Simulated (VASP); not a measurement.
# Pb (P6_3/mmc) in VASP: single point with PBE

Aim: the single point of Pb with PBE.

Program: VASP 6.6.1. These are calculated values, not measurements. Logs are shortened: lines on timing, memory, paths and dates and some standing lists are left out, and cuts for length are marked.

### 1 The cell of the first run

It takes space group P6_3/mmc (No. 194, hexagonal). The conventional cell has a = 3.564 Å, b = 3.564 Å, c = 11.620 Å, α = 90.00°, β = 90.00°, γ = 120.00°. Within 4.7 Å of Pb (site symmetry -3m) lie 12 Pb at 3.56 Å. Pb (site symmetry -6m2) has 12 Pb at 3.56 Å within 4.7 Å.

This isn't the form of Pb at room conditions, which is fcc.

### 2 Single point, PBE

Input file INCAR:

```
SYSTEM = Pb
PREC = Accurate ; ENCUT = 520
EDIFF = 1E-6 ; ISMEAR = 0
SIGMA = 0.1 ; LREAL = .FALSE.
LASPH = .TRUE. ; NELM = 80
ALGO = Fast ; ISIF = 2
LWAVE = .FALSE. ; LCHARG = .FALSE.
GGA = PE ; NBANDS = 36
```

Input file KPOINTS:

```
regular mesh
0
G
  12 12 4
  0 0 0
```

Input file POSCAR:

```
Pb
1.0
    3.5641496409      0.0000000000      0.0000000000
   -1.7820748204      3.0866441319      0.0000000000
    0.0000000000      0.0000000000     11.6203298781
Pb
4
Direct
    0.0000000000      0.0000000000      0.0000000000
    0.3333333333      0.6666666667      0.2500000000
    0.0000000000      0.0000000000      0.5000000000
    0.6666666667      0.3333333333      0.7500000000
```

Potentials or basis: VASP PAW PBE potentials, release 64 (Pb_d).

The run is started by

```sh
cat potpaw_PBE.64/Pb_d/POTCAR > POTCAR
mpirun -np 1 vasp_std > vasp.out
```

OUTCAR:

```text
SYSTEM = Pb
   PREC = Accurate
   ENCUT = 520
   EDIFF = 1E-6
   ISMEAR = 0
   LREAL = .FALSE.
   LASPH = .TRUE.
   NELM = 80
   ISIF = 2
   GGA = PE

 ion  position               nearest neighbor table
   1  0.000  0.000  0.000-   2 3.56   4 3.56   2 3.56   4 3.56   4 3.56   2 3.56
   2  0.333  0.667  0.250-   1 3.56   3 3.56   1 3.56   3 3.56   1 3.56   3 3.56
   3  0.000  0.000  0.500-   2 3.56   4 3.56   2 3.56   4 3.56   4 3.56   2 3.56
   4  0.667  0.333  0.750-   1 3.56   3 3.56   1 3.56   3 3.56   1 3.56   3 3.56

  LATTYP: Found a hexagonal cell.
 ALAT       =     3.5641496409
 C/A-ratio  =     3.2603372610

  Lattice vectors:

 A1 = (   3.5641496409,   0.0000000000,   0.0000000000)
 A2 = (  -1.7820748204,   3.0866441319,   0.0000000000)
 A3 = (   0.0000000000,   0.0000000000,  11.6203298781)

Analysis of symmetry for initial positions (statically):
=====================================================================
 Subroutine PRICEL returns:
 Original cell was already a primitive cell.

 Routine SETGRP: Setting up the symmetry group for a
 hexagonal supercell.

 Subroutine GETGRP returns: Found 24 space group operations
 (whereof 12 operations were pure point group operations)
 out of a pool of 24 trial point group operations.

The static configuration has the point symmetry D_3d.
 The point group associated with its full space group is D_6h.

Analysis of symmetry for dynamics (positions and initial velocities):
=====================================================================
 Subroutine PRICEL returns:
 Original cell was already a primitive cell.

 Routine SETGRP: Setting up the symmetry group for a
 hexagonal supercell.

 Subroutine GETGRP returns: Found 24 space group operations
 (whereof 12 operations were pure point group operations)
 out of a pool of 24 trial point group operations.

The dynamic configuration has the point symmetry D_3d.
 The point group associated with its full space group is D_6h.

 Subroutine INISYM returns: Found 24 space group operations
 (whereof 12 operations are pure point group operations),
 and found     1 'primitive' translations

----------------------------------------------------------------------------------------

                                     Primitive cell

  volume of cell :     127.8383

  direct lattice vectors                    reciprocal lattice vectors
     3.564149641  0.000000000  0.000000000     0.280571834  0.161988224  0.000000000
    -1.782074820  3.086644132  0.000000000     0.000000000  0.323976447  0.000000000
     0.000000000  0.000000000 11.620329878     0.000000000  0.000000000  0.086056077

  length of vectors
     3.564149641  3.564149641 11.620329878     0.323976447  0.323976447  0.086056077

  position of ions in fractional coordinates (direct lattice)
     0.000000000  0.000000000  0.000000000
     0.333333333  0.666666667  0.250000000
     0.000000000  0.000000000  0.500000000
     0.666666667  0.333333333  0.750000000

  ion indices of the primitive-cell ions
   primitive index   ion index
                 1           1
                 2           2
                 3           3
                 4           4

----------------------------------------------------------------------------------------

 KPOINTS: regular mesh

Automatic generation of k-mesh.
 Grid dimensions read from file:
 generate k-points for:   12   12    4

 Generating k-lattice:

  Cartesian coordinates                     Fractional coordinates (reciprocal lattice)
     0.023380986  0.013499019  0.000000000     0.083333333 -0.000000000  0.000000000
     0.000000000  0.026998037  0.000000000     0.000000000  0.083333333  0.000000000
     0.000000000  0.000000000  0.021514019     0.000000000  0.000000000  0.250000000

  Length of vectors
     0.026998037  0.026998037  0.021514019

  Shift w.r.t. Gamma in fractional coordinates (k-lattice)
     0.000000000  0.000000000  0.000000000

 Subroutine IBZKPT returns following result:
 ===========================================

 Found     57 irreducible k-points:

 Following reciprocal coordinates:
            Coordinates               Weight
  0.000000  0.000000  0.000000      1.000000
  0.083333  0.000000  0.000000      6.000000
  0.166667 -0.000000  0.000000      6.000000
  0.250000  0.000000  0.000000      6.000000
  0.333333 -0.000000  0.000000      6.000000
  0.416667  0.000000  0.000000      6.000000
[... 16 lines left out ...]
  0.250000  0.000000  0.250000     12.000000
  0.333333 -0.000000  0.250000     12.000000
 [... further k-points ...]
   k-points           NKPTS =     57   k-points in BZ     NKDIM =     57   number of bands    NBANDS=     36
   number of dos      NEDOS =    301   number of ions     NIONS =      4
   total plane-waves  NPLWV =  70560
   dimension x,y,z NGX =    28 NGY =   28 NGZ =   90
   dimension x,y,z NGXF=    56 NGYF=   56 NGZF=  180
   ions per type =               4
   NGX,Y,Z   is equivalent  to a cutoff of  13.06, 13.06, 12.88 a.u.
   NGXF,Y,Z  is equivalent  to a cutoff of  26.12, 26.12, 25.75 a.u.
 SYSTEM =  Pb
   PREC   = accura    normal or accurate (medium, high low for compatibility)
   ISTART =      0    job   : 0-new  1-cont  2-samecut
   ICHARG =      2    charge: 1-file 2-atom 10-const
   ISPIN  =      1    spin polarized calculation?
   LNONCOLLINEAR =      F non collinear calculations
   LSORBIT =      F    spin-orbit coupling
   LASPH  =      T    aspherical Exc in radial PAW
   ENCUT  =  520.0 eV  38.22 Ry    6.18 a.u.   6.63  6.63 21.61*2*pi/ulx,y,z
   NELM   =     80;   NELMIN=  2; NELMDL= -5     # of ELM steps
   EDIFF  = 0.1E-05   stopping-criterion for ELM
   LREAL  =      F    real-space projection
   EDIFFG = 0.1E-04   stopping-criterion for IOM
   NSW    =      0    number of steps for IOM
   IBRION =     -1    ionic relax: 0-MD 1-quasi-New 2-CG
   NFREE  =      0    steps in history (QN), initial steepest desc. (CG)
   ISIF   =      2    stress and relaxation
   ISYM   =      2    0-nonsym 1-usesym 2-fastsym
   POTIM  = 0.5000    time-step for ionic-motion
   TEBEG  =    0.0;   TEEND  =   0.0 temperature during run
   PSTRESS=    0.0 pullay stress
   NELECT =      56.0000    total number of electrons
   NUPDOWN=      -1.0000    fix difference up-down
   EMIN   =  10.00;   EMAX   =-10.00  energy-range for DOS
   EFERMI =   0.00;   METHOD = LEGACY
   ISMEAR =     0;   SIGMA  =   0.10  broadening in eV -4-tet -1-fermi 0-gaus
   EFERMI_NEDOS =   21; number of points for ismear=-14 and -15
   IALGO  =     68    algorithm
   IMIX   =      4    mixing-type and parameters
     AMIX     =   0.40;   BMIX     =  1.00
     AMIX_MAG =   1.60;   BMIX_MAG =  1.00
  volume/ion in A,a.u.               =      31.96       215.67
  Fermi-wavevector in a.u.,A,eV,Ry     =   1.243323  2.349539 21.032584  1.545851
  Thomas-Fermi vector in A             =   2.377638
   LORBIT       =      0    0 simple, 1 ext, 2 COOP (PROOUT), +10 PAW based schemes
   GGA     = PE    functional components
   LHFCALC =     F    Hartree Fock is set to
   AEXX    =    0.0000 exact exchange contribution
   IVDW    =     0    specifies the selected vdW correction
   LEPSILON=     F    determine dielectric tensor
   LRPA    =     F    only Hartree local field effects (RPA)
 non-spin polarized calculation
 RMM-DIIS sequential band-by-band and
 Gauss-broadening in eV      SIGMA  =   0.10
  energy-cutoff  :      520.00
  volume of cell :      127.84
 maximum number of plane-waves:      3523
 NGX is ok and might be reduce to    28
   NGX = 13   NGY = 13   NGZ = 43

 number of electron      55.9999994 magnetization

 Free energy of the ion-electron system (eV)
  ---------------------------------------------------
  ext. energy  EPLUGINS =         0.00000000
  ---------------------------------------------------
  free energy    TOTEN  =       -14.23393456 eV

  energy without entropy =      -14.22307277  energy(sigma->0) =      -14.22850366

 E-fermi :   6.7594     XC(G=0):  -9.9364

 val. band max:        6.7301174693   @ k =   0.5000   0.0000   0.0000
 cond. band min:       6.7668713614   @ k =   0.1667   0.1667   0.2500
 fundamental gap:      0.0367538921
 Fermi energy:         6.7593531275

 k-point     1 :       0.0000    0.0000    0.0000
  band No.  band energies     occupation
      1     -10.3537      2.00000
      2     -10.3409      2.00000
      3     -10.3374      2.00000
      4     -10.3347      2.00000
      5     -10.3299      2.00000
      6     -10.3299      2.00000
[... 28 lines left out ...]
     35      13.6664      0.00000
     36      13.7892      0.00000

 k-point     2 :       0.0833    0.0000    0.0000
  band No.  band energies     occupation
      1     -10.3508      2.00000
      2     -10.3459      2.00000
      3     -10.3381      2.00000
      4     -10.3316      2.00000
      5     -10.3280      2.00000
      6     -10.3276      2.00000
[... 28 lines left out ...]
     35      13.6551      0.00000
     36      13.7702      0.00000

 k-point     3 :       0.1667   -0.0000    0.0000
  band No.  band energies     occupation
      1     -10.3728      2.00000
      2     -10.3544      2.00000
      3     -10.3514      2.00000
      4     -10.3240      2.00000
      5     -10.3170      2.00000
      6     -10.3032      2.00000
[... 28 lines left out ...]
     35      13.1264      0.00000
     36      13.5896      0.00000

 k-point     4 :       0.2500    0.0000    0.0000
  band No.  band energies     occupation
      1     -10.4032      2.00000
      2     -10.3708      2.00000
      3     -10.3696      2.00000
      4     -10.3258      2.00000
      5     -10.3253      2.00000
      6     -10.3037      2.00000
[... 28 lines left out ...]
     35      12.1366      0.00000
     36      13.2573      0.00000

 k-point     5 :       0.3333   -0.0000    0.0000
  band No.  band energies     occupation
      1     -10.4317      2.00000
      2     -10.3919      2.00000
      3     -10.3834      2.00000
      4     -10.3510      2.00000
      5     -10.3401      2.00000
      6     -10.3166      2.00000
[... 655 lines left out ...]
 k-point    22 :       0.1667   -0.0000    0.2500
  band No.  band energies     occupation
      1     -10.3722      2.00000
      2     -10.3625      2.00000
      3     -10.3427      2.00000
      4     -10.3214      2.00000
      5     -10.3189      2.00000
      6     -10.3018      2.00000
[... 28 lines left out ...]
     35      12.7969      0.00000
     36      13.3953      0.00000

 k-point    23 :       0.2500    0.0000    0.2500
  band No.  band energies     occupation
      1     -10.4015      2.00000
      2     -10.3844      2.00000
      3     -10.3547      2.00000
      4     -10.3263      2.00000
      5     -10.3167      2.00000
      6     -10.3066      2.00000
[... 28 lines left out ...]
     35      12.1325      0.00000
     36      12.8420      0.00000

 k-point    24 :       0.3333   -0.0000    0.2500
  band No.  band energies     occupation
      1     -10.4287      2.00000
      2     -10.4052      2.00000
      3     -10.3688      2.00000
      4     -10.3447      2.00000
      5     -10.3369      2.00000
      6     -10.3192      2.00000
[... 28 lines left out ...]
     35      11.3211      0.00000
     36      12.2919      0.00000

 [... further k-points ...]
[... 5 lines left out ...]
  --------------------------------------------------------------------------------------
  -------------------------------------------------------------------------------------
  Total       -0.0651796     -0.0651796     -0.0410422     -0.0000000      0.0000000      0.0000000
  in kB       -0.8168855     -0.8168855     -0.5143760     -0.0000000      0.0000000      0.0000000
  external PRESSURE =      -0.7160490 kB  Pullay stress =       0.0000000 kB

 VOLUME and BASIS-vectors are now :
 -----------------------------------------------------------------------------
  energy-cutoff  :      520.00
  volume of cell :      127.84
      direct lattice vectors                 reciprocal lattice vectors
     3.564149641  0.000000000  0.000000000     0.280571834  0.161988224  0.000000000
    -1.782074820  3.086644132  0.000000000     0.000000000  0.323976447  0.000000000
     0.000000000  0.000000000 11.620329878     0.000000000  0.000000000  0.086056077

 POSITION                                       TOTAL-FORCE (eV/Angst)
 -----------------------------------------------------------------------------------
      0.00000      0.00000      0.00000         0.000000      0.000000     -0.000000
     -0.00000      2.05776      2.90508        -0.000000      0.000000     -0.000000
      0.00000      0.00000      5.81016         0.000000      0.000000     -0.000000
      1.78207      1.02888      8.71525         0.000000     -0.000000      0.000000
 -----------------------------------------------------------------------------------
    total drift:                                0.000000     -0.000000      0.000000

  FREE ENERGIE OF THE ION-ELECTRON SYSTEM (eV)
  ---------------------------------------------------
  free  energy   TOTEN  =       -14.2339345630 eV

  energy  without entropy=      -14.2230727668  energy(sigma->0) =      -14.22850366
```

Run time: 2 min. Hardware: 1 thread of Intel Xeon 6975P-C (Granite Rapids), shared host; peak memory 0.36 GiB.

Results:

- Free energy: -14.2339 eV
- Pressure: -0.1 GPa
- Band gap on the k mesh: zero (bands 28 and 29 overlap by 7.28 eV)

Caveat: spin-orbit coupling is left out, which moves the levels of the heavy elements.

The gap in the log of VASP goes by the Fermi energy; the results here count the filled bands.